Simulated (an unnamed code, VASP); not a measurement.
# Two plane-wave programs on TiS2

```xyz
3
Lattice="3.2832 0.0000 0.0000 -1.6416 2.8433 0.0000 0.0000 0.0000 24.2200" Properties=species:S:1:pos:R:3 pbc="T T T"
S     0.0000    0.0000   13.7476
S     1.6416    0.9478   16.6152
Ti    0.0000    1.8955   15.1796
```

Alike in both runs: task single point; functional LDA; k mesh 12 × 12 × 1; occupations gaussian, width 0.04 eV; no spin polarisation.

```csv
,VASP,unnamed code
version,VASP 6.6.1,unnamed code
potentials or method,"VASP PAW LDA potentials, release 64 (S, Ti_sv), cutoff 400 eV","scalar-relativistic, plane waves, PAW"
valence electrons in the cell,24,24
```

|  | VASP | unnamed code | unnamed code less VASP |
| --- | --- | --- | --- |
| gap on the k mesh at the Fermi level (eV) | none | none | - |
| rms of the force components (eV/Å) | 0.015 | 0.023 | +0.0087 |

The unnamed code warns that its potentials were made for another functional, while VASP's fit it. LDA's correlation is that of Perdew and Zunger in VASP and of Perdew and Wang (1992) in the unnamed code. A gap of «none» marks a metal or a gap that the smearing closes. The unnamed code's warnings: xc potential rough in thin density.

Cost of the runs:

|  | VASP | unnamed code |
| --- | --- | --- |
| wall time | not given | 7.9 s |
| run on | 1 core | 2 threads |
| processor | Intel Xeon 8259CL | Intel Xeon Platinum 8259CL (Skylake/Cascade Lake) |
| launch command | `mpirun -np 1 vasp_std > vasp.out` | `dft run input.yaml --threads 2 --pin off --max-ram 5120MiB --backend cpu --events-out ev --progress --plain --runs-dir out` |

Each time is that of a single run on a shared host, so it is rough. A time includes anything else that the run computed. The unnamed code was a development build. These times show the scale of the cost.
